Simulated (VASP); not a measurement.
Wanted: the native input for a VASP 6.6.1 run.

| Property | Result |
| --- | --- |
| Task | relaxation of the atoms |
| Functional | PBE |
| Potentials or basis | VASP PAW PBE potentials, release 64 (Co, Si) |
| Cutoff | 520 eV |
| k mesh | 8 × 8 × 8 |
| Occupations | fermi-dirac, width 0.05 eV |
| Spin | no spin polarisation |
| Dipole correction | no |
| Further INCAR settings | ALGO = Normal; EDIFF = 1e-07; IBRION = 2; EDIFFG = -0.003; NSW = 80 |

The structure of CoSi lies in POSCAR:

```
CoSi
1.0
    4.4450000000      0.0000000000      0.0000000000
    0.0000000000      4.4450000000      0.0000000000
    0.0000000000      0.0000000000      4.4450000000
Co Si
4 4
Direct
    0.1440000000      0.1440000000      0.1440000000
    0.6440000000      0.3560000000      0.8560000000
    0.8560000000      0.6440000000      0.3560000000
    0.3560000000      0.8560000000      0.6440000000
    0.8430000000      0.8430000000      0.8430000000
    1.3430000000     -0.3430000000      0.1570000000
    0.1570000000      1.3430000000     -0.3430000000
   -0.3430000000      0.1570000000      1.3430000000
```

These files were run (other wordings do the same):

INCAR

```
PREC = Accurate
ENCUT = 520
EDIFF = 1E-7
ISMEAR = -1
SIGMA = 0.05
LREAL = F
LASPH = T
NELM = 80
ALGO = Normal
ISIF = 2
LWAVE = F
LCHARG = F
GGA = PE
IBRION = 2
NSW = 80
EDIFFG = -0.003
```

KPOINTS

```
Automatic mesh
0
Gamma
  8 8 8
```

Potentials or basis: VASP PAW PBE potentials, release 64 (Co, Si).

Command:

```bash
$ cat potpaw_PBE.64/Co/POTCAR potpaw_PBE.64/Si/POTCAR > POTCAR
$ mpirun -np 1 vasp_std > vasp.out
```

Results of the run:

The energy gained by relaxing is 0.0 meV/atom. The ionic steps are 5 and the pressure after relaxing is -2.2 GPa. The band gap on the k mesh is zero (bands 26 and 27 overlap by 0.21 eV).

It used 410 s of CPU time on 1 thread of Intel Xeon 8481C, with other jobs on the host.
